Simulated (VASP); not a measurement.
# LiBr (Fm-3m) in VASP: further runs

The runs below take LiBr through single point, relaxation of cell and atoms, with LDA.

Program: VASP 6.6.1. These are calculated values, not measurements. Logs are shortened: lines on timing, memory, paths and dates and some standing lists are left out, and cuts for length are marked.

### Step 1. The cell of the first run

The structure is cubic, space group Fm-3m (No. 225). Conventional cell: a = 5.311 Å, b = 5.311 Å, c = 5.311 Å, α = 90.00°, β = 90.00°, γ = 90.00°. Within 3.5 Å of Li (site symmetry m-3m) lie 6 Br at 2.66 Å. Br (site symmetry m-3m) has 6 Li at 2.66 Å within 3.5 Å.

### Step 2. Single point, LDA

The input, INCAR:

```
SYSTEM = LiBr
PREC = Accurate
ENCUT = 750
EDIFF = 1E-6
ISMEAR = 0
SIGMA = 0.02
LREAL = .FALSE.
LASPH = .TRUE.
NELM = 120
ALGO = Normal
ISIF = 2
LWAVE = .FALSE.
LCHARG = .FALSE.
GGA = CA
NBANDS = 12
GGA_COMPAT = .FALSE.
```

The input, KPOINTS:

```
regular mesh
0
G
  8 8 8
  0 0 0
```

The input, POSCAR:

```
LiBr
1.0
    0.0000000000      2.6553411598      2.6553411598
    2.6553411598      0.0000000000      2.6553411598
    2.6553411598      2.6553411598      0.0000000000
Li Br
1 1
Direct
    0.0000000000      0.0000000000      0.0000000000
    0.5000000000      0.5000000000      0.5000000000
```

Potentials or basis: VASP PAW LDA potentials, release 64 (Li_sv, Br).

Command:

```console
$ cat potpaw_LDA.64/Li_sv/POTCAR potpaw_LDA.64/Br/POTCAR > POTCAR
$ mpirun -np 1 vasp_std > vasp.out
```

OUTCAR:

```text
SYSTEM = LiBr
   PREC = Accurate
   ENCUT = 750
   EDIFF = 1E-6
   ISMEAR = 0
   LREAL = .FALSE.
   LASPH = .TRUE.
   NELM = 120
   ISIF = 2
   GGA = CA

 ion  position               nearest neighbor table
   1  0.000  0.000  0.000-   2 2.66   2 2.66   2 2.66   2 2.66   2 2.66   2 2.66
   2  0.500  0.500  0.500-   1 2.66   1 2.66   1 2.66   1 2.66   1 2.66   1 2.66

  LATTYP: Found a face centered cubic cell.
 ALAT       =     5.3106823196

  Lattice vectors:

 A1 = (   0.0000000000,   2.6553411598,   2.6553411598)
 A2 = (   2.6553411598,   0.0000000000,   2.6553411598)
 A3 = (   2.6553411598,   2.6553411598,   0.0000000000)

Analysis of symmetry for initial positions (statically):
=====================================================================
 Subroutine PRICEL returns:
 Original cell was already a primitive cell.

 Routine SETGRP: Setting up the symmetry group for a
 face centered cubic supercell.

 Subroutine GETGRP returns: Found 48 space group operations
 (whereof 48 operations were pure point group operations)
 out of a pool of 48 trial point group operations.

The static configuration has the point symmetry O_h .

Analysis of symmetry for dynamics (positions and initial velocities):
=====================================================================
 Subroutine PRICEL returns:
 Original cell was already a primitive cell.

 Routine SETGRP: Setting up the symmetry group for a
 face centered cubic supercell.

 Subroutine GETGRP returns: Found 48 space group operations
 (whereof 48 operations were pure point group operations)
 out of a pool of 48 trial point group operations.

The dynamic configuration has the point symmetry O_h .

 Subroutine INISYM returns: Found 48 space group operations
 (whereof 48 operations are pure point group operations),
 and found     1 'primitive' translations

----------------------------------------------------------------------------------------

                                     Primitive cell

  volume of cell :      37.4448

  direct lattice vectors                    reciprocal lattice vectors
     0.000000000  2.655341160  2.655341160    -0.188299721  0.188299721  0.188299721
     2.655341160  0.000000000  2.655341160     0.188299721 -0.188299721  0.188299721
     2.655341160  2.655341160  0.000000000     0.188299721  0.188299721 -0.188299721

  length of vectors
     3.755219481  3.755219481  3.755219481     0.326144684  0.326144684  0.326144684

  position of ions in fractional coordinates (direct lattice)
     0.000000000  0.000000000  0.000000000
     0.500000000  0.500000000  0.500000000

  ion indices of the primitive-cell ions
   primitive index   ion index
                 1           1
[... 87 lines left out ...]
   EFERMI =   0.00;   METHOD = LEGACY
   ISMEAR =     0;   SIGMA  =   0.02  broadening in eV -4-tet -1-fermi 0-gaus
   EFERMI_NEDOS =   21; number of points for ismear=-14 and -15
   IALGO  =     38    algorithm
   IMIX   =      4    mixing-type and parameters
     AMIX     =   0.40;   BMIX     =  1.00
     AMIX_MAG =   1.60;   BMIX_MAG =  1.00
  volume/ion in A,a.u.               =      18.72       126.34
  Fermi-wavevector in a.u.,A,eV,Ry     =   1.054252  1.992248 15.122163  1.111448
  Thomas-Fermi vector in A             =   2.189405
   LORBIT       =      0    0 simple, 1 ext, 2 COOP (PROOUT), +10 PAW based schemes
   GGA     = CA    functional components
   LHFCALC =     F    Hartree Fock is set to
   AEXX    =    0.0000 exact exchange contribution
   IVDW    =     0    specifies the selected vdW correction
   LEPSILON=     F    determine dielectric tensor
   LRPA    =     F    only Hartree local field effects (RPA)
 non-spin polarized calculation
 Gauss-broadening in eV      SIGMA  =   0.02
  energy-cutoff  :      750.00
  volume of cell :       37.44
 maximum number of plane-waves:      1807
 NGX is ok and might be reduce to    36

 number of electron      10.0000000 magnetization

 Free energy of the ion-electron system (eV)
  ---------------------------------------------------
  ext. energy  EPLUGINS =         0.00000000
  ---------------------------------------------------
  free energy    TOTEN  =        -7.37222176 eV

  energy without entropy =       -7.37222176  energy(sigma->0) =       -7.37222176

 E-fermi :   1.2765     XC(G=0):  -9.2259

 val. band max:        1.0944621835   @ k =   0.0000   0.0000   0.0000
 cond. band min:       6.2596930572   @ k =   0.0000   0.0000   0.0000
 fundamental gap:      5.1652308736
 Fermi energy:         1.2764974622

 k-point     1 :       0.0000    0.0000    0.0000
  band No.  band energies     occupation
      1     -42.1162      2.00000
      2     -12.7566      2.00000
      3       1.0945      2.00000
      4       1.0945      2.00000
      5       1.0945      2.00000
      6       6.2597      0.00000
      7      11.5280      0.00000
      8      11.5280      0.00000
      9      11.5280      0.00000
     10      13.4783      0.00000
     11      13.4783      0.00000
     12      13.4783      0.00000
[... 331 lines left out ...]
 k-point    24 :      -0.3750    0.2500    0.1250
  band No.  band energies     occupation
      1     -42.1136      2.00000
      2     -12.0156      2.00000
      3      -2.0101      2.00000
      4      -0.5596      2.00000
      5       0.3478      2.00000
      6       8.0712      0.00000
      7       8.9320      0.00000
      8      10.3356      0.00000
      9      12.2299      0.00000
     10      14.8952      0.00000
     11      15.4313      0.00000
     12      18.2405      0.00000

 [... further k-points ...]

------------------------ aborting loop because EDIFF is reached ----------------------------------------

  FORCE on cell =-STRESS in cart. coord.  units (eV):
  Direction    XX          YY          ZZ          XY          YZ          ZX
  --------------------------------------------------------------------------------------
  -------------------------------------------------------------------------------------
  Total       -0.0062043     -0.0062043     -0.0062043      0.0000000      0.0000000      0.0000000
  in kB       -0.2654689     -0.2654689     -0.2654689      0.0000000      0.0000000      0.0000000
  external PRESSURE =      -0.2654689 kB  Pullay stress =       0.0000000 kB

 VOLUME and BASIS-vectors are now :
 -----------------------------------------------------------------------------
  energy-cutoff  :      750.00
  volume of cell :       37.44
      direct lattice vectors                 reciprocal lattice vectors
     0.000000000  2.655341160  2.655341160    -0.188299721  0.188299721  0.188299721
     2.655341160  0.000000000  2.655341160     0.188299721 -0.188299721  0.188299721
     2.655341160  2.655341160  0.000000000     0.188299721  0.188299721 -0.188299721

 POSITION                                       TOTAL-FORCE (eV/Angst)
 -----------------------------------------------------------------------------------
      0.00000      0.00000      0.00000        -0.000000      0.000000     -0.000000
      2.65534      2.65534      2.65534         0.000000     -0.000000      0.000000
 -----------------------------------------------------------------------------------
    total drift:                                0.000000      0.000000      0.000000

  FREE ENERGIE OF THE ION-ELECTRON SYSTEM (eV)
  ---------------------------------------------------
  free  energy   TOTEN  =        -7.3722217588 eV

  energy  without entropy=       -7.3722217588  energy(sigma->0) =       -7.37222176
```

OSZICAR:

```text
N       E                     dE             d eps       ncg     rms          rms(c)
DAV:   1     0.471083214071E+02    0.47108E+02   -0.49171E+03   696   0.977E+02
DAV:   2    -0.443758197485E+01   -0.51546E+02   -0.48815E+02   892   0.147E+02
DAV:   3    -0.733635204264E+01   -0.28988E+01   -0.28893E+01   884   0.369E+01
DAV:   4    -0.740911583246E+01   -0.72764E-01   -0.72714E-01   952   0.566E+00
DAV:   5    -0.740984717044E+01   -0.73134E-03   -0.73133E-03   900   0.520E-01    0.212E+00
DAV:   6    -0.737795349023E+01    0.31894E-01   -0.40648E-02   868   0.887E-01    0.132E+00
DAV:   7    -0.737229941121E+01    0.56541E-02   -0.22212E-02  1012   0.729E-01    0.408E-01
DAV:   8    -0.737222313155E+01    0.76280E-04   -0.18303E-03   844   0.259E-01    0.514E-02
DAV:   9    -0.737221812349E+01    0.50081E-05   -0.56788E-05   904   0.478E-02    0.163E-02
DAV:  10    -0.737222177358E+01   -0.36501E-05   -0.40577E-06   868   0.136E-02    0.379E-03
DAV:  11    -0.737222175877E+01    0.14808E-07   -0.64691E-07   444   0.504E-03
   1 F= -.73722218E+01 E0= -.73722218E+01  d E =-.166800E-39
```

Run time: 12 s. Hardware: 1 thread of Intel Xeon Platinum 8375C at 2.90GHz (Ice Lake), shared host; peak memory 0.17 GiB.

Results:

| Quantity | Value |
| --- | --- |
| Free energy | -7.3722 eV |
| Pressure | 0.0 GPa |
| Band gap on the k mesh | 5.17 eV |

A k mesh can miss the band edges.

### Step 3. Relaxation of cell and atoms, LDA

This run uses another cell than the first one, of 20.92 Å³/atom.

The input, INCAR:

```
SYSTEM = LiBr
ALGO = Normal
EDIFF = 1E-7
EDIFFG = -0.005
ENCUT = 750
GGA_COMPAT = .FALSE.
IBRION = 2
ISIF = 3
ISMEAR = 0
LASPH = .TRUE.
LCHARG = .FALSE.
LREAL = .FALSE.
LWAVE = .FALSE.
NELM = 120
NELMIN = 4
NSW = 70
PREC = Accurate
SIGMA = 0.02
```

The input, KPOINTS:

```
k-points
0
G
  8 8 8
  0 0 0
```

The input, POSCAR:

```
LiBr
1.0
    0.0000000000      2.7554039787      2.7554039787
    2.7554039787      0.0000000000      2.7554039787
    2.7554039787      2.7554039787      0.0000000000
Li Br
1 1
Direct
    0.0000000000      0.0000000000      0.0000000000
    0.5000000000      0.5000000000      0.5000000000
```

Potentials or basis: VASP PAW LDA potentials, release 64 (Li_sv, Br).

Command:

```console
$ cat potpaw_LDA.64/Li_sv/POTCAR potpaw_LDA.64/Br/POTCAR > POTCAR
$ mpirun -np 1 vasp_std > vasp.out
```

Wall time 31 s (1 thread of Intel Xeon Platinum 8375C at 2.90GHz (Ice Lake), shared host); peak memory 0.18 GiB.

It converged, with:

- Free energy: -7.3731 eV
- Relaxed volume: 18.71 Å³/atom
- Relaxed cell: a = 3.754 Å, b = 3.754 Å, c = 3.754 Å, α = 60.00°, β = 60.00°, γ = 60.00°
- Space group after relaxing (to 0.1 Å): Fm-3m (No. 225)
- Energy gained by relaxing: 22.3 meV/atom
- Ionic steps: 4
- Pressure after relaxing: 0.0 GPa
- Band gap on the k mesh: 5.17 eV

Step by step:
```tsv
step	energy change (eV)	largest force (eV/Å)	pressure (GPa)	volume (Å³)
1	0.0000	0.0000	-2.93	41.84
2	-0.0330	0.0000	-1.65	39.57
3	-0.0444	0.0000	-0.18	37.63
4	-0.0445	0.0000	0.02	37.41
```

Final structure:
```xyz
2
Lattice="0.0000 2.6546 2.6546 2.6546 0.0000 2.6546 2.6546 2.6546 0.0000" Properties=species:S:1:pos:R:3 pbc="T T T"
Li    2.6546    2.6546    0.0000
Br    2.6546    2.6546    2.6546
```

Levels at points of the mesh, in eV from the valence-band top:
```tsv
k point	band 1	band 2	band 3	band 4	band 5	band 6	band 7	band 8	band 9
(0.00, 0.00, 0.00)	-43.21	-13.85	0.00	0.00	0.00	5.17	10.43	10.43	10.43
(0.50, 0.00, 0.00)	-43.21	-13.24	-3.42	-0.31	-0.31	5.41	7.90	7.90	12.64
(0.50, 0.50, 0.00)	-43.21	-12.97	-3.48	-1.39	-1.39	6.23	6.72	12.27	12.85
```

A k mesh can miss the band edges. LDA usually gives volumes a few per cent too small.
